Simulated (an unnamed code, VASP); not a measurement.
# BaZnSbF in VASP and in the unnamed code

Contents of INCAR:

```
ALGO = Normal ; EDIFF = 1E-6
ENCUT = 700 ; GGA = PE
GGA_COMPAT = F ; ISIF = 2
ISMEAR = 1 ; LASPH = T
LCHARG = F ; LREAL = F
LWAVE = F ; NBANDS = 54
NELM = 120 ; PREC = Accurate
SIGMA = 0.012
```

File KPOINTS:

```
k-points
0
Gamma
  6 6 3
```

File POSCAR:

```
BaZnSbF
1.0
    4.4442010000      0.0000000000      0.0000000000
    0.0000000000      4.4442010000      0.0000000000
    0.0000000000      0.0000000000      9.7918010000
Ba F Zn Sb
2 2 2 2
Direct
    0.7500000000      0.7500000000      0.3507900000
    0.2500000000      0.2500000000      0.6492100000
    0.2500000000      0.7500000000      0.5000000000
    0.7500000000      0.2500000000      0.5000000000
    0.2500000000      0.7500000000      0.0000000000
    0.7500000000      0.2500000000      0.0000000000
    0.2500000000      0.2500000000      0.1660400000
    0.7500000000      0.7500000000      0.8339600000
```

Input for the unnamed code:

```yaml
crystal:
  lattice:
    - [4.444201, 0.0, 0.0]
    - [0.0, 4.444201, 0.0]
    - [0.0, 0.0, 9.791801]
  atoms:
    - { symbol: Ba, position: [0.75, 0.75, 0.35079] }
    - { symbol: Ba, position: [0.25, 0.25, 0.64921] }
    - { symbol: F, position: [0.25, 0.75, 0.5] }
    - { symbol: F, position: [0.75, 0.25, 0.5] }
    - { symbol: Zn, position: [0.25, 0.75, 0.0] }
    - { symbol: Zn, position: [0.75, 0.25, 0.0] }
    - { symbol: Sb, position: [0.25, 0.25, 0.16604] }
    - { symbol: Sb, position: [0.75, 0.75, 0.83396] }
  symmetry: { tolerance: 0.0003 }
kpoints:
  mp_grid: { grid: [6, 6, 3], shift: [0, 0, 0] }
  band_path:
    path:
      - [0.0, 0.0, 0.0]
      - [0.0, 0.5, 0.0]
      - [0.5, 0.5, 0.0]
      - [0.0, 0.0, 0.0]
      - [0.0, 0.0, 0.5]
      - [0.0, 0.5, 0.5]
      - [0.5, 0.5, 0.5]
      - [0.0, 0.0, 0.5]
      - [0.0, 0.5, 0.0]
      - [0.0, 0.5, 0.5]
      - [0.5, 0.5, 0.0]
    npoints: 6
magnetization:
  spin_polarized: false
scf:
  occupations: { method: methfessel_paxton, width: 0.012 }
  lower_state_search: "off"
  max_iter: 200
hamiltonian:
  pseudopotentials: { kind: paw }
  xc: pbe
basis:
  ecutwfc: 420
  fft_grid_basis: typed
output:
  forces: true
  stress: true
  eigenvalues: true
  bader: true
  populations: true
  elf: true
  write_potential: true
  volumetric_format: npy
  dos:
    e_range: [-12, 8]
    de: 0.05
    projected: { site_lists: { Ba: [Ba], F: [F], Sb: [Sb], Zn: [Zn] } }
checkpoint:
  read: saved_state
```

Alike in both runs: task single point; functional PBE; k mesh 6 × 6 × 3; occupations methfessel-paxton of order 1, width 0.012 eV; no spin polarisation.

```csv
,VASP,unnamed code
version,VASP 6.6.1,unnamed code
potentials or method,"VASP PAW PBE potentials, release 64 (Ba_sv, F, Zn, Sb_d_GW)",PAW plane waves
plane-wave cutoff (eV),700,420
valence electrons in the cell,88,88
```

VASP gave:

| Property | Result |
| --- | --- |
| pressure (GPa) | 1.7 |
| traceless stress, the component that is largest in VASP (GPa) | -0.19 |
| rms of the force components (eV/Å) | 0.072 |

**Question.** Which values does the unnamed code return?

**Answer.** Pressure (GPa): 1.2; traceless stress, the component that is largest in VASP (GPa): -0.15; rms of the force components (eV/Å): 0.048.

Atom by atom the forces differ by 0.034 eV/Å (rms over components).

Neither program's run includes spin-orbit coupling.
